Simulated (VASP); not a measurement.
Cr: single point with PBE

Cr:

```xyz
2
Lattice="2.4263 0.0000 0.0000 -1.2131 2.1012 0.0000 0.0000 0.0000 4.3049" Properties=species:S:1:pos:R:3 pbc="T T T"
Cr    0.0000    1.4008    1.0762
Cr    1.2131    0.7004    3.2287
```

This cell differs from its parent crystal: volume scaled by 0.92.

```yaml
Program: VASP 6.6.1
Task: single point
Functional: PBE
Potentials_or_basis: VASP PAW PBE potentials, release 64 (Cr_pv)
Cutoff: 520 eV
k_mesh: 17 × 17 × 9
Occupations: fermi-dirac, width 0.1 eV
Spin: no spin polarisation
Dipole_correction: no
Further_INCAR_settings: ALGO = Normal; EDIFF = 1e-07; NBANDS = 19
```

The pressure is 22.7 GPa and the band gap on the k mesh is zero (band 12 reaches 12.54 eV, above the bottom of band 13 at 11.19 eV).

Levels at points of the mesh, in eV from the Fermi level:
| k point | band 8 | band 9 | band 10 | band 11 | band 12 | band 13 | band 14 | band 15 | band 16 | band 17 |
| --- | --- | --- | --- | --- | --- | --- | --- | --- | --- | --- |
| (0.00, 0.00, 0.00) | -4.35 | -1.29 | -0.42 | -0.42 | -0.05 | -0.03 | -0.03 | 1.14 | 1.14 | 2.44 |

It took 29 s on 1 thread of Intel(R) Xeon(R) Platinum 8559C (Emerald Rapids), with other jobs on the host, peak memory 0.16 GiB.

Caveat: the run has no spin polarisation. Spin polarisation is off, so any magnetic state and its effect on volume and gap are missing.
